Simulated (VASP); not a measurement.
KI:

```xyz
2
Lattice="0.0000 3.5328 3.5328 3.5328 0.0000 3.5328 3.5328 3.5328 0.0000" Properties=species:S:1:pos:R:3 pbc="T T T"
K     0.0000    0.0000    0.0000
I     3.5328    3.5328    3.5328
```

* Program: VASP 6.6.1
* Task: relaxation of cell and atoms
* Functional: LDA
* Potentials or basis: VASP PAW LDA potentials, release 64 (K_sv, I)
* Cutoff: 500 eV
* k mesh: 6 × 6 × 6
* Occupations: gaussian, width 0.01 eV
* Spin: no spin polarisation

At the start: pressure -1.3 GPa; volume 44.09 Å³/atom.

Problem. Where does the relaxation end?

Solution. Over 4 steps the energy falls by 19.1 meV/atom and the volume is 39.75 Å³/atom (-9.8 %); space group Fm-3m (No. 225, to 0.1 Å) before and after.

The path:
```csv
step,energy change (eV),largest force (eV/Å),pressure (GPa),volume (Å³)
1,0.0000,0.0000,-1.28,88.18
2,-0.0281,0.0000,-0.73,83.77
3,-0.0382,0.0000,-0.07,79.86
4,-0.0383,0.0000,0.01,79.50
```

Final structure:
```
K I
1.0
     0.00000    3.41278    3.41278
     3.41278    0.00000    3.41278
     3.41278    3.41278    0.00000
K I
1 1
Direct
  0.00000 0.00000 0.00000
  0.50000 0.50000 0.50000
```

Timing: the LDA cell relaxation behind this (2 atoms in its input) took 67 s of wall time on one MPI rank of Intel Xeon 8481C. The command was `mpirun -np 1 vasp_std > vasp.out`. The host was shared with other jobs, which can slow a run.
